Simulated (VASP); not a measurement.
# SmGe2RuRh (P1) in VASP: single point with PBE

Aim: the single point of SmGe2RuRh with PBE.

Everything below comes from runs of VASP 6.6.1. Logs are shortened: lines on timing, memory, paths and dates and some standing lists are left out, and cuts for length are marked.

### 1 The cell of the first run

The typed cell holds 5 atoms: a = 4.028 Å, b = 4.090 Å, c = 5.885 Å, α = 68.05°, β = 69.41°, γ = 89.37°.

### 2 Single point, PBE

The input, INCAR:

```
SYSTEM = SmGe2RuRh
PREC = Accurate ; ENCUT = 520
EDIFF = 1E-6 ; ISMEAR = 0
SIGMA = 0.0177 ; LREAL = .False.
LASPH = .True. ; NELM = 200
ALGO = Normal ; ISIF = 2
LWAVE = .False. ; LCHARG = .False.
GGA = PE ; NBANDS = 44
GGA_COMPAT = .False. ; LMAXMIX = 6
```

The input, KPOINTS:

```
Automatic mesh
0
Gamma
  5 5 4
  0.5 0.5 0
```

The input, POSCAR:

```
SmGe2RuRh
1.0
    0.0220990000      4.0274450000     -0.0130710000
    4.0900890000      0.0220990000     -0.0531050000
    2.1228300000      2.0411970000     -5.0950200000
Ru Rh Ge Sm
1 1 2 1
Direct
    0.7592500000      0.2401710000      0.5089710000
    0.2663970000      0.7662570000      0.4727840000
    0.3698150000      0.3826340000      0.2553560000
    0.6079450000      0.6149880000      0.7436710000
    0.0022100000      0.9896930000      0.0085860000
```

Potentials or basis: VASP PAW PBE potentials, release 64 (Ru_pv, Rh_pv, Ge_d, Sm).

Run with:

```
cat potpaw_PBE.64/Ru_pv/POTCAR potpaw_PBE.64/Rh_pv/POTCAR potpaw_PBE.64/Ge_d/POTCAR potpaw_PBE.64/Sm/POTCAR > POTCAR
mpirun -np 1 vasp_std > vasp.out
```

OUTCAR:

```text
SYSTEM = SmGe2RuRh
   PREC = Accurate
   ENCUT = 520
   EDIFF = 1E-6
   ISMEAR = 0
   LREAL = .False.
   LASPH = .True.
   NELM = 200
   ISIF = 2
   GGA = PE

 ion  position               nearest neighbor table
   1  0.759  0.240  0.509-   3 2.33   4 2.37   4 2.37   3 2.45   2 2.81   2 2.88   2 2.90   2 2.91
                             5 3.21   5 3.23   5 3.24   5 3.30
   2  0.266  0.766  0.473-   3 2.32   3 2.32   4 2.37   4 2.51   1 2.81   1 2.88   1 2.90   1 2.91
                             5 3.10   5 3.10   5 3.38   5 3.42
   3  0.370  0.383  0.255-   2 2.32   2 2.32   1 2.33   1 2.45   4 2.60   5 3.03   5 3.10   5 3.19
                             5 3.20
   4  0.608  0.615  0.744-   1 2.37   2 2.37   1 2.37   2 2.51   3 2.60   5 3.07   5 3.12   5 3.19

   5  0.002  0.990  0.009-   3 3.03   4 3.07   2 3.10   2 3.10   3 3.10   4 3.12   4 3.19   3 3.19
                             3 3.20   1 3.21   1 3.23   1 3.24   1 3.30   2 3.38   2 3.42

  LATTYP: Found a triclinic cell.
 ALAT       =     4.0275268397
 B/A-ratio  =     1.4175008834
 C/A-ratio  =     1.4323693166
 COS(alpha) =     0.0046382805
 COS(beta)  =     0.3471890742
 COS(gamma) =     0.6976349132

  Lattice vectors:

 A1 = (   0.0220990000,   4.0274450000,  -0.0130710000)
 A2 = (  -4.0679900000,   4.0053460000,   0.0400340000)
 A3 = (   1.9893580000,   2.0083470000,   5.0288440000)

Analysis of symmetry for initial positions (statically):
=====================================================================
 Subroutine PRICEL returns:
 Original cell was already a primitive cell.

 Routine SETGRP: Setting up the symmetry group for a
 triclinic supercell.

 Subroutine GETGRP returns: Found  1 space group operations
 (whereof  1 operations were pure point group operations)
 out of a pool of  2 trial point group operations.

The static configuration has the point symmetry C_1 .

Analysis of symmetry for dynamics (positions and initial velocities):
=====================================================================
 Subroutine PRICEL returns:
 Original cell was already a primitive cell.

 Routine SETGRP: Setting up the symmetry group for a
 triclinic supercell.

 Subroutine GETGRP returns: Found  1 space group operations
 (whereof  1 operations were pure point group operations)
 out of a pool of  2 trial point group operations.

The dynamic configuration has the point symmetry C_1 .

 Subroutine INISYM returns: Found  1 space group operations
 (whereof  1 operations are pure point group operations),
 and found     1 'primitive' translations

----------------------------------------------------------------------------------------

                                     Primitive cell

  volume of cell :      83.3656

  direct lattice vectors                    reciprocal lattice vectors
     0.022099000  4.027445000 -0.013071000    -0.000050345  0.248619846  0.099582575
     4.090089000  0.022099000 -0.053105000     0.245823490 -0.001017773  0.102014124
     2.122830000  2.041197000 -5.095020000    -0.002562070 -0.000627213 -0.197588842

  length of vectors
     4.027526840  4.090493434  5.884906219     0.267821806  0.266152410  0.197606448

  position of ions in fractional coordinates (direct lattice)
     0.759250000  0.240171000  0.508971000
     0.266397000  0.766257000  0.472784000
     0.369815000  0.382634000  0.255356000
     0.607945000  0.614988000  0.743671000
     0.002210000  0.989693000  0.008586000

  ion indices of the primitive-cell ions
   primitive index   ion index
                 1           1
                 2           2
                 3           3
                 4           4
                 5           5

----------------------------------------------------------------------------------------

 KPOINTS: Automatic mesh

Automatic generation of k-mesh.
 Grid dimensions read from file:
 generate k-points for:    5    5    4

 Generating k-lattice:

  Cartesian coordinates                     Fractional coordinates (reciprocal lattice)
    -0.000010069  0.049723969  0.019916515     0.200000000  0.000000000  0.000000000
     0.049164698 -0.000203555  0.020402825    -0.000000000  0.200000000  0.000000000
    -0.000640518 -0.000156803 -0.049397211     0.000000000  0.000000000  0.250000000

  Length of vectors
     0.053564361  0.053230482  0.049401612

  Shift w.r.t. Gamma in fractional coordinates (k-lattice)
     0.500000000  0.500000000  0.000000000

 Subroutine IBZKPT returns following result:
 ===========================================

 Found     51 irreducible k-points:

 Following reciprocal coordinates:
            Coordinates               Weight
  0.100000  0.100000  0.000000      2.000000
  0.300000  0.100000 -0.000000      2.000000
  0.500000  0.100000  0.000000      2.000000
 -0.300000  0.100000  0.000000      2.000000
 -0.100000  0.100000 -0.000000      2.000000
  0.100000  0.300000 -0.000000      2.000000
[... 16 lines left out ...]
 -0.100000  0.300000  0.250000      2.000000
  0.100000  0.500000  0.250000      2.000000
 [... further k-points ...]
   k-points           NKPTS =     51   k-points in BZ     NKDIM =     51   number of bands    NBANDS=     44
   number of dos      NEDOS =    301   number of ions     NIONS =      5
   total plane-waves  NPLWV =  43200
   dimension x,y,z NGX =    30 NGY =   30 NGZ =   48
   dimension x,y,z NGXF=    60 NGYF=   60 NGZF=   96
   ions per type =               1   1   2   1
   NGX,Y,Z   is equivalent  to a cutoff of  12.38, 12.19, 13.56 a.u.
   NGXF,Y,Z  is equivalent  to a cutoff of  24.77, 24.39, 27.12 a.u.
 SYSTEM =  SmGe2RuRh
   PREC   = accura    normal or accurate (medium, high low for compatibility)
   ISTART =      0    job   : 0-new  1-cont  2-samecut
   ICHARG =      2    charge: 1-file 2-atom 10-const
   ISPIN  =      1    spin polarized calculation?
   LNONCOLLINEAR =      F non collinear calculations
   LSORBIT =      F    spin-orbit coupling
   LASPH  =      T    aspherical Exc in radial PAW
   ENCUT  =  520.0 eV  38.22 Ry    6.18 a.u.   7.49  7.61 10.94*2*pi/ulx,y,z
   NELM   =    200;   NELMIN=  2; NELMDL= -5     # of ELM steps
   EDIFF  = 0.1E-05   stopping-criterion for ELM
   LREAL  =      F    real-space projection
   EDIFFG = 0.1E-04   stopping-criterion for IOM
   NSW    =      0    number of steps for IOM
   IBRION =     -1    ionic relax: 0-MD 1-quasi-New 2-CG
   NFREE  =      0    steps in history (QN), initial steepest desc. (CG)
   ISIF   =      2    stress and relaxation
   ISYM   =      2    0-nonsym 1-usesym 2-fastsym
   POTIM  = 0.5000    time-step for ionic-motion
   TEBEG  =    0.0;   TEEND  =   0.0 temperature during run
   PSTRESS=    0.0 pullay stress
   NELECT =      73.0000    total number of electrons
   NUPDOWN=      -1.0000    fix difference up-down
   EMIN   =  10.00;   EMAX   =-10.00  energy-range for DOS
   EFERMI =   0.00;   METHOD = LEGACY
   ISMEAR =     0;   SIGMA  =   0.02  broadening in eV -4-tet -1-fermi 0-gaus
   EFERMI_NEDOS =   21; number of points for ismear=-14 and -15
   IALGO  =     38    algorithm
   IMIX   =      4    mixing-type and parameters
     AMIX     =   0.40;   BMIX     =  1.00
     AMIX_MAG =   1.60;   BMIX_MAG =  1.00
  volume/ion in A,a.u.               =      16.67       112.52
  Fermi-wavevector in a.u.,A,eV,Ry     =   1.566222  2.959731 33.375806  2.453053
  Thomas-Fermi vector in A             =   2.668582
   LORBIT       =      0    0 simple, 1 ext, 2 COOP (PROOUT), +10 PAW based schemes
   GGA     = PE    functional components
   LHFCALC =     F    Hartree Fock is set to
   AEXX    =    0.0000 exact exchange contribution
   IVDW    =     0    specifies the selected vdW correction
   LEPSILON=     F    determine dielectric tensor
   LRPA    =     F    only Hartree local field effects (RPA)
 non-spin polarized calculation
 Gauss-broadening in eV      SIGMA  =   0.02
  energy-cutoff  :      520.00
  volume of cell :       83.37
 maximum number of plane-waves:      2259
 NGX is ok and might be reduce to    30
   NGX = 15   NGY = 15   NGZ = 21

 number of electron      72.9999993 magnetization

 Free energy of the ion-electron system (eV)
  ---------------------------------------------------
  ext. energy  EPLUGINS =         0.00000000
  ---------------------------------------------------
  free energy    TOTEN  =       -33.18852925 eV

  energy without entropy =      -33.18541985  energy(sigma->0) =      -33.18697455

 E-fermi :   8.4754     XC(G=0): -12.5080

 val. band max:        8.4723561812   @ k =  -0.3000   0.3000   0.2500
 cond. band min:       8.4764416860   @ k =   0.5000  -0.3000   0.2500
 fundamental gap:      0.0040855048
 Fermi energy:         8.4754031134

 k-point     1 :       0.1000    0.1000    0.0000
  band No.  band energies     occupation
      1     -38.1623      2.00000
      2     -38.0864      2.00000
      3     -37.9816      2.00000
      4     -33.9315      2.00000
      5     -33.9012      2.00000
      6     -33.7821      2.00000
[... 36 lines left out ...]
     43       9.5254      0.00000
     44      10.5983      0.00000

 k-point     2 :       0.3000    0.1000   -0.0000
  band No.  band energies     occupation
      1     -38.1613      2.00000
      2     -38.0875      2.00000
      3     -37.9815      2.00000
      4     -33.9334      2.00000
      5     -33.9064      2.00000
      6     -33.7820      2.00000
[... 36 lines left out ...]
     43       9.8436      0.00000
     44      10.8349      0.00000

 k-point     3 :       0.5000    0.1000    0.0000
  band No.  band energies     occupation
      1     -38.1607      2.00000
      2     -38.0879      2.00000
      3     -37.9815      2.00000
      4     -33.9341      2.00000
      5     -33.9104      2.00000
      6     -33.7818      2.00000
[... 36 lines left out ...]
     43      10.6470      0.00000
     44      11.3456      0.00000

 k-point     4 :      -0.3000    0.1000    0.0000
  band No.  band energies     occupation
      1     -38.1613      2.00000
      2     -38.0871      2.00000
      3     -37.9815      2.00000
      4     -33.9327      2.00000
      5     -33.9075      2.00000
      6     -33.7818      2.00000
[... 882 lines left out ...]
     43       9.8482      0.00000
     44      10.3458      0.00000

 k-point    23 :      -0.1000    0.3000    0.2500
  band No.  band energies     occupation
      1     -38.1636      2.00000
      2     -38.0852      2.00000
      3     -37.9809      2.00000
      4     -33.9365      2.00000
      5     -33.9035      2.00000
      6     -33.7816      2.00000
[... 36 lines left out ...]
     43       9.6579      0.00000
     44      10.6511      0.00000

 k-point    24 :       0.1000    0.5000    0.2500
  band No.  band energies     occupation
      1     -38.1644      2.00000
      2     -38.0849      2.00000
      3     -37.9805      2.00000
      4     -33.9400      2.00000
      5     -33.9039      2.00000
      6     -33.7815      2.00000
[... 36 lines left out ...]
     43       9.9983      0.00000
     44      11.3041      0.00000

 [... further k-points ...]

------------------------ aborting loop because EDIFF is reached ----------------------------------------

  FORCE on cell =-STRESS in cart. coord.  units (eV):
  Direction    XX          YY          ZZ          XY          YZ          ZX
  --------------------------------------------------------------------------------------
  -------------------------------------------------------------------------------------
  Total       10.8760336      7.8634685      6.0359307     -0.6323639      0.4125860      0.9603105
  in kB      209.0229822    151.1254643    116.0026061    -12.1531972      7.9293564     18.4558977
  external PRESSURE =     158.7170175 kB  Pullay stress =       0.0000000 kB

 VOLUME and BASIS-vectors are now :
 -----------------------------------------------------------------------------
  energy-cutoff  :      520.00
  volume of cell :       83.37
      direct lattice vectors                 reciprocal lattice vectors
     0.022099000  4.027445000 -0.013071000    -0.000050345  0.248619846  0.099582575
     4.090089000  0.022099000 -0.053105000     0.245823490 -0.001017773  0.102014124
     2.122830000  2.041197000 -5.095020000    -0.002562070 -0.000627213 -0.197588842

 POSITION                                       TOTAL-FORCE (eV/Angst)
 -----------------------------------------------------------------------------------
      2.07956      4.10206     -2.61590         0.202229     -1.227769      0.092201
      4.14359      2.05488     -2.45302        -0.207191     -0.339938     -1.233605
      2.11526      2.01910     -1.32620        -0.297751      0.922717      1.697572
      4.10748      3.98003     -3.82962         0.155526      0.942406     -1.005286
      4.06621      0.04830     -0.09633         0.147186     -0.297416      0.449118
 -----------------------------------------------------------------------------------
    total drift:                               -0.001397      0.000216     -0.000117

  FREE ENERGIE OF THE ION-ELECTRON SYSTEM (eV)
  ---------------------------------------------------
  free  energy   TOTEN  =       -33.1885292536 eV

  energy  without entropy=      -33.1854198548  energy(sigma->0) =      -33.18697455
```

Run time: 36 min. Hardware: 1 thread of Intel Xeon 8259CL, shared host; peak memory 0.37 GiB.

What came out:

```yaml
Free_energy: -33.1885 eV
Pressure: 15.9 GPa
Largest_force: 1.955 eV/Å
Band_gap_on_the_k_mesh: zero (an odd number of electrons rules out a gap without spin polarisation)
```

Forces in eV/Å, atoms in the order of the input:
```
Ru   0.202 -1.228  0.092
Rh  -0.207 -0.340 -1.234
Ge  -0.298  0.923  1.698
Ge   0.156  0.942 -1.005
Sm   0.147 -0.297  0.449
```

Stress tensor (GPa, compression positive):
```
20.90 -1.22  1.85
-1.22 15.11  0.79
 1.85  0.79 11.60
```

Caveat: the stress differs along the axes, from 12 to 21 GPa; spin-orbit coupling is left out, which moves the levels of the heavy elements; semilocal functionals describe open f shells poorly, which spoils levels, moments and volumes; forces of over 1 eV/Å act on the atoms, so gaps and moduli don't describe the material at rest.
